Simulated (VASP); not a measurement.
Wanted: the native input for a VASP 6.6.1 run.

| Quantity | Value |
| --- | --- |
| Task | single point |
| Functional | PBE |
| Potentials or basis | VASP PAW PBE potentials, release 64 (Te, Mo_sv) |
| Cutoff | 520 eV |
| k mesh | 12 × 12 × 2 |
| Occupations | gaussian, width 0.02 eV |
| Spin | no spin polarisation |
| Dipole correction | no |
| Further INCAR settings | ALGO = Normal; EDIFF = 1e-07; NBANDS = 35 |

The structure of Te2Mo lies in POSCAR:

```
Te2Mo
1.0
    3.4855300688      0.0000000000      0.0000000000
   -1.7427650344      3.0185575852      0.0000000000
    0.0000000000      0.0000000000     15.5461139033
Te Mo
4 2
Direct
    0.3333333333      0.6666666667      0.6319537881
    0.6666666667      0.3333333333      0.1319537881
    0.6666666667      0.3333333333      0.3680462119
    0.3333333333      0.6666666667      0.8680462119
    0.3333333333      0.6666666667      0.2500000000
    0.6666666667      0.3333333333      0.7500000000
```

These files were run (other wordings do the same):

INCAR

```
PREC = Accurate
ENCUT = 520
EDIFF = 1E-7
ISMEAR = 0
SIGMA = 0.02
LREAL = False
LASPH = True
NELM = 100
ALGO = Normal
ISIF = 2
LWAVE = False
LCHARG = False
GGA = PE
NBANDS = 35
```

KPOINTS

```
Automatic mesh
0
Gamma
  12 12 2
```

Potentials or basis: VASP PAW PBE potentials, release 64 (Te, Mo_sv).

Launch:

```sh
$ cat potpaw_PBE.64/Te/POTCAR potpaw_PBE.64/Mo_sv/POTCAR > POTCAR
$ mpirun -np 1 vasp_std > vasp.out
```

It gave:

```json
{
 "Pressure": "1.9 GPa",
 "Largest force": "0.013 eV/Å",
 "Band gap on the k mesh": "0.94 eV (least direct gap 1.20 eV)"
}
```

Caveat: spin-orbit coupling is left out, which moves the levels of the heavy elements; this functional lacks dispersion, which binds layers or chains, so the pressure and a relaxed spacing across them are unreliable.

Wall time 4.1 min on 1 thread of Intel(R) Xeon(R) Platinum 8259CL CPU @ 2.50GHz (Skylake/Cascade Lake), on a shared host, peak memory 0.41 GiB.
